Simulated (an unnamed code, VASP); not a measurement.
Two plane-wave programs on CrSeO

```xyz
3
Lattice="2.9179 0.0000 0.0000 -1.4590 2.5270 0.0000 0.0000 0.0000 29.6375" Properties=species:S:1:pos:R:3 pbc="T T T"
Cr    0.0000    1.6847    9.2437
O     1.4590    0.8423   10.2171
Se    1.4590    0.8423    7.5391
```

Alike in both runs: task single point; functional LDA; k mesh 12 × 12 × 1; occupations fermi-dirac, width 0.02 eV; no spin polarisation.

|  | VASP | unnamed code |
| --- | --- | --- |
| version | VASP 6.6.1 | unnamed code |
| potentials or method | VASP PAW LDA potentials, release 64 (Cr_pv, O, Se) | plane waves, PAW |
| plane-wave cutoff (eV) | 520 | 420 |
| valence electrons in the cell | 24 | 36 |

```csv
,VASP,unnamed code,unnamed code less VASP
rms of the force components (eV/Å),0.219,0.250,+0.0308
```

LDA's correlation is that of Perdew and Zunger in VASP and of Perdew and Wang (1992) in the unnamed code. Atom by atom the forces differ by 0.033 eV/Å (rms over components). VASP's potentials hold 24 valence electrons a cell and the unnamed code's 36, so a difference there can come from the potentials and not from the codes.

Time and hardware:

- unnamed code: 4.2 s of wall time on 4 threads of an Arm Neoverse V1, started by `dft run input.yaml --threads 4 --pin off --max-ram 5529MiB --backend cpu --events-out ev --progress --plain --runs-dir out`.

Each run was timed once on a shared host, so it is rough. A run may also have computed things that aren't shown. The unnamed code was a development build.
